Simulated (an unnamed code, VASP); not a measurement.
**In2GeO3 in VASP and in the unnamed code**

File INCAR:

```
SYSTEM = In2GeO3
PREC = Accurate
ENCUT = 1340
EDIFF = 1E-7
ISMEAR = 0
SIGMA = 0.1
LREAL = .FALSE.
LASPH = .TRUE.
NELM = 120
ALGO = Normal
ISIF = 3
LWAVE = .FALSE.
LCHARG = .FALSE.
GGA = PE
IBRION = 2
NSW = 90
EDIFFG = -0.04
GGA_COMPAT = .FALSE.
NELMIN = 4
```

File KPOINTS:

```
Automatic mesh
0
G
  6 6 4
  0 0 0
```

POSCAR

```
In2GeO3
1.0
    3.9942966500      0.0000000000      0.0000000000
   -1.9971483300      3.4591623700      0.0000000000
    0.0000000000      0.0000000000      7.1492564100
In Ge O
2 1 3
Direct
    0.6666666700      0.3333333300      0.6847193800
    0.3333333300      0.6666666700      0.3152806200
    0.0000000000      0.0000000000      0.0000000000
    0.6666666700      0.3333333300      0.3561005300
    0.3333333300      0.6666666700      0.6438994700
    0.0000000000      0.0000000000      0.5000000000
```

Input for the unnamed code:

```yaml
crystal:
  lattice:
    - [3.99429665, 0.0, 0.0]
    - [-1.99714833, 3.45916237, 0.0]
    - [0.0, 0.0, 7.14925641]
  atoms:
    - { symbol: In, position: [0.66666667, 0.33333333, 0.68471938] }
    - { symbol: In, position: [0.33333333, 0.66666667, 0.31528062] }
    - { symbol: Ge, position: [0.0, 0.0, 0.0] }
    - { symbol: O, position: [0.66666667, 0.33333333, 0.35610053] }
    - { symbol: O, position: [0.33333333, 0.66666667, 0.64389947] }
    - { symbol: O, position: [0.0, 0.0, 0.5] }
basis:
  ecutwfc: 420
kpoints:
  mp_grid: { grid: [6, 6, 4] }
hamiltonian:
  xc: pbe
scf:
  occupations: { method: gaussian, width: 0.1 }
  lower_state_search: "off"
output:
  forces: true
  stress: true
  eigenvalues: true
relax:
  adjacent_minimum: "off"
  f_tol: 0.04
  max_steps: 70
  cell: { stress_tol: 0.4 }
```

Change from the starting cell: species swapped into the Ba2H3I type (P-3m1, No. 164).

Alike in both runs: task relaxation of cell and atoms; functional PBE; k mesh 6 × 6 × 4; occupations gaussian, width 0.1 eV; no spin polarisation.

|  | VASP | unnamed code |
| --- | --- | --- |
| version | VASP 6.6.1 | unnamed code |
| potentials or method | VASP PAW PBE potentials, release 64 (In_d, Ge_d, O_h) | scalar-relativistic, plane waves, PAW |
| plane-wave cutoff (eV) | 1340 | 420 |
| valence electrons in the cell | 58 | 58 |

|  | VASP | unnamed code | unnamed code less VASP |
| --- | --- | --- | --- |
| gap on the k mesh at the Fermi level, each at its own relaxed structure (eV) | none | none | - |
| relaxed volume (Å³/atom) | 15.77 | 16.25 | +0.476 |
| relaxed length of the cell vector where the two differ most in proportion (Å) | 9.947 | 10.306 | +0.3584 |

A gap of «none» marks a metal or a gap that the smearing closes.

Run times:

- unnamed code: 103 s of wall time on 1 thread of an Arm Neoverse V2, started by `dft run input.yaml --threads 1 --pin off --max-ram 2560MiB --backend cpu --events-out ev --progress --plain --runs-dir out`.

Each run was timed once on a host shared with other jobs, which can slow it. The unnamed code's time covers its whole relaxation, of 22 steps. The unnamed code was a development build.
